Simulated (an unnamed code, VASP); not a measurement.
One calculation of InAs, two programs

The input INCAR:

```
PREC     = Accurate       # precision mode
ENCUT    = 400            # plane-wave cutoff, eV
EDIFF    = 1E-6           # SCF threshold, eV
ISMEAR   = 0              # smearing method
SIGMA    = 0.01           # smearing width, eV
LREAL    = F              # projectors in reciprocal space
LASPH    = T              # aspherical terms in the spheres
NELM     = 120            # most SCF steps
ALGO     = Normal         # electronic algorithm
ISIF     = 2              # what is computed and relaxed
LWAVE    = F              # write WAVECAR
LCHARG   = T              # write CHGCAR
LDIPOL   = T            
IDIPOL   = 3            
DIPOL    = 0.5 0.5 0.500
GGA      = PE             # functional
IVDW     = 12             # dispersion correction
LELF     = T              # ELF
LVHAR    = T            
LVACPOTAV= T            
NBANDS   = 16             # bands
GGA_COMPAT= F            
NELMDL   = -8
```

The input KPOINTS:

```
regular mesh
0
Gamma
  9 9 1
```

File POSCAR:

```
InAs
1.0
    4.2860000000      0.0000000000      0.0000000000
   -2.1430000000      3.7117848806      0.0000000000
    0.0000000000      0.0000000000     28.0000000000
In As
1 1
Direct
    0.3333333333      0.6666666667      0.5000000000
    0.6666666667      0.3333333333      0.5000000000
```

Input for the unnamed code:

```yaml
crystal:
  lattice:
    - [4.286, 0.0, 0.0]
    - [-2.143, 3.7117848806, 0.0]
    - [0.0, 0.0, 28.0]
  atoms:
    - { symbol: In, position: [0.3333333333, 0.6666666667, 0.5] }
    - { symbol: As, position: [0.6666666667, 0.3333333333, 0.5] }
  periodic: [true, true, false]
basis:
  ecutwfc: 420
kpoints:
  mp_grid: { grid: [9, 9, 1] }
hamiltonian:
  xc: pbe
  pseudopotentials: { kind: paw, paw: { folder: soft_1 } }
  dispersion: d3bj
scf:
  occupations: { method: gaussian, width: 0.01 }
output:
  forces: true
  stress: true
  eigenvalues: true
```

Alike in both runs: task single point; functional PBE; dispersion D3(BJ); k mesh 9 × 9 × 1; occupations gaussian, width 0.01 eV; no spin polarisation.

```csv
,VASP,unnamed code
version,VASP 6.6.1,unnamed code
potentials or method,"VASP PAW PBE potentials, release 64 (In_d, As), cutoff 400 eV","scalar-relativistic, plane waves, PAW"
valence electrons in the cell,18,28
```

```tsv
	VASP	unnamed code	unnamed code less VASP
gap on the k mesh at the Fermi level (eV)	0.01	0.01	-0.002
least direct gap on the mesh (eV)	0.59	0.59	-0.001
```

VASP's potentials hold 18 valence electrons a cell and the unnamed code's 28, so a difference there can come from the potentials and not from the codes.

How long it took:

|  | unnamed code | VASP |
| --- | --- | --- |
| wall time | 11 s | not given |
| run on | 1 thread | 1 core |
| processor | Intel Xeon Platinum 8488C (Sapphire Rapids) | Intel Xeon 6975P-C (Granite Rapids) |
| launch command | `dft run input.yaml --threads 1 --pin off --max-ram 3072MiB --backend cpu --events-out ev --progress --plain --runs-dir out` | `mpirun -np 1 vasp_std > vasp.out` |

Each time is that of a single run on a host shared with other jobs, which can slow it. A run may also have computed things that aren't shown. The unnamed code was a development build.
